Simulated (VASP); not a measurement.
Crystal: CeNi.

```
Ce Ni
1.0
     0.00000    2.59699    2.59699
     2.59699    0.00000    2.59699
     2.59699    2.59699    0.00000
Ce Ni
1 1
Direct
  0.00000 0.00000 0.00000
  0.50000 0.50000 0.50000
```

| Item | Value |
| --- | --- |
| Program | VASP 6.6.1 |
| Task | relaxation of cell and atoms |
| Functional | r2SCAN |
| Potentials or basis | VASP PAW PBE potentials, release 64 (Ce, Ni) |
| Cutoff | 800 eV |
| k mesh | 6 × 6 × 6 |
| Occupations | methfessel-paxton, width 0.05 eV |
| Spin | no spin polarisation |

At the start: pressure 20.8 GPa; volume 17.52 Å³/atom.

Q: How do energy, volume and symmetry change on relaxing?

A: Over 4 steps the energy falls by 207.9 meV/atom and the volume is 21.41 Å³/atom (+22.2 %); space group Fm-3m (No. 225, to 0.1 Å) before and after.

Step by step:
| step | energy change (eV) | largest force (eV/Å) | pressure (GPa) | volume (Å³) |
| --- | --- | --- | --- | --- |
| 1 | 0.0000 | 0.0000 | 20.82 | 35.03 |
| 2 | -0.3045 | 0.0000 | -6.50 | 47.88 |
| 3 | -0.4158 | 0.0000 | 0.16 | 42.65 |
| 4 | -0.4159 | 0.0000 | -0.06 | 42.82 |

Final structure:
```xyz
2
Lattice="0.0000 2.7767 2.7767 2.7767 0.0000 2.7767 2.7767 2.7767 0.0000" Properties=species:S:1:pos:R:3 pbc="T T T"
Ce    2.7767    2.7767    5.5534
Ni    2.7767    2.7767    2.7767
```

Caveat: the volume moved by over 15 % at a fixed basis, so the end points are rough; the PAW data sets were made with another functional, which shifts forces and pressure a little; semilocal functionals describe open f shells poorly, which spoils levels, moments and volumes.

Cost: the r2SCAN cell relaxation behind this (2 atoms in its input) took 7.1 min (wall time) on one MPI rank of Intel Xeon 8481C. Command: `mpirun -np 1 vasp_std > vasp.out`. The host was shared with other jobs.
